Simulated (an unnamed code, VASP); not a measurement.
## B6Se: VASP beside the unnamed code

File INCAR:

```
SYSTEM = B6Se
ALGO = Normal ; EDIFF = 1E-7
EDIFFG = -0.01 ; ENCUT = 600
GGA = PE ; IBRION = 2
ISIF = 3 ; ISMEAR = 0
LASPH = .TRUE. ; LCHARG = .FALSE.
LREAL = .FALSE. ; LWAVE = .FALSE.
NELM = 80 ; NSW = 100
PREC = Accurate ; SIGMA = 0.1
```

KPOINTS

```
k-points
0
G
  12 12 12
  0 0 0
```

POSCAR

```
B6Se
1.0
    2.5570402756      1.4763078915      3.7458688364
   -2.5570402756      1.4763078915      3.7458688364
    0.0000000000     -2.9526157829      3.7458688364
B Se
6 1
Direct
    0.5000000000      0.1673394146      0.8326605854
    0.8326605854      0.5000000000      0.1673394146
    0.1673394146      0.8326605854      0.5000000000
    0.5000000000      0.8326605854      0.1673394146
    0.1673394146      0.5000000000      0.8326605854
    0.8326605854      0.1673394146      0.5000000000
    0.0000000000      0.0000000000      0.0000000000
```

Input for the unnamed code:

```yaml
crystal:
  lattice:
    - [2.5570402756, 1.4763078915, 3.7458688364]
    - [-2.5570402756, 1.4763078915, 3.7458688364]
    - [0.0, -2.9526157829, 3.7458688364]
  atoms:
    - { symbol: B, position: [0.5, 0.1673394146, 0.8326605854] }
    - { symbol: B, position: [0.8326605854, 0.5, 0.1673394146] }
    - { symbol: B, position: [0.1673394146, 0.8326605854, 0.5] }
    - { symbol: B, position: [0.5, 0.8326605854, 0.1673394146] }
    - { symbol: B, position: [0.1673394146, 0.5, 0.8326605854] }
    - { symbol: B, position: [0.8326605854, 0.1673394146, 0.5] }
    - { symbol: Se, position: [0.0, 0.0, 0.0] }
basis:
  ecutwfc: 420
kpoints:
  mp_grid: { grid: [12, 12, 12] }
hamiltonian:
  xc: pbe
scf:
  occupations: { method: gaussian, width: 0.1 }
output:
  forces: true
  stress: true
  eigenvalues: true
  write_density: true
  write_potential: true
  elf: true
  volumetric_format: npy
relax:
  adjacent_minimum: "off"
  f_tol: 0.01
  max_steps: 80
  cell: { stress_tol: 0.05 }
```

Alike in both runs: task relaxation of cell and atoms; functional PBE; k mesh 12 × 12 × 12; occupations gaussian, width 0.1 eV; no spin polarisation.

```csv
,VASP,unnamed code
version,VASP 6.6.1,unnamed code
potentials or method,"VASP PAW PBE potentials, release 64 (B, Se)","scalar-relativistic, plane waves, PAW"
plane-wave cutoff (eV),600,420
valence electrons in the cell,24,34
```

|  | VASP | unnamed code | unnamed code less VASP |
| --- | --- | --- | --- |
| gap on the k mesh at the Fermi level, each at its own relaxed structure (eV) | none | none | - |
| relaxed volume (Å³/atom) | 12.42 | 12.41 | -0.003 |
| relaxed length of the cell vector where the two differ most in proportion (Å) | 4.854 | 4.852 | -0.0015 |

A gap of «none» marks a metal or a gap that the smearing closes. VASP's potentials hold 24 valence electrons a cell and the unnamed code's 34, so a difference there can come from the potentials and not from the codes.

Cost of the runs:

|  | VASP | unnamed code |
| --- | --- | --- |
| wall time | not given | 117 s |
| run on | 1 core | 1 thread |
| processor | AMD EPYC 7R13 (Zen 3) | Arm Neoverse V1 |
| launch command | `mpirun -np 1 vasp_std > vasp.out` | `dft run input.yaml --threads 1 --pin off --max-ram 2560MiB --backend cpu --events-out ev --progress --plain --runs-dir out` |

Each run was timed once on a shared host, so it is rough. The unnamed code's time covers its whole relaxation, of 4 steps. The unnamed code was a development build.
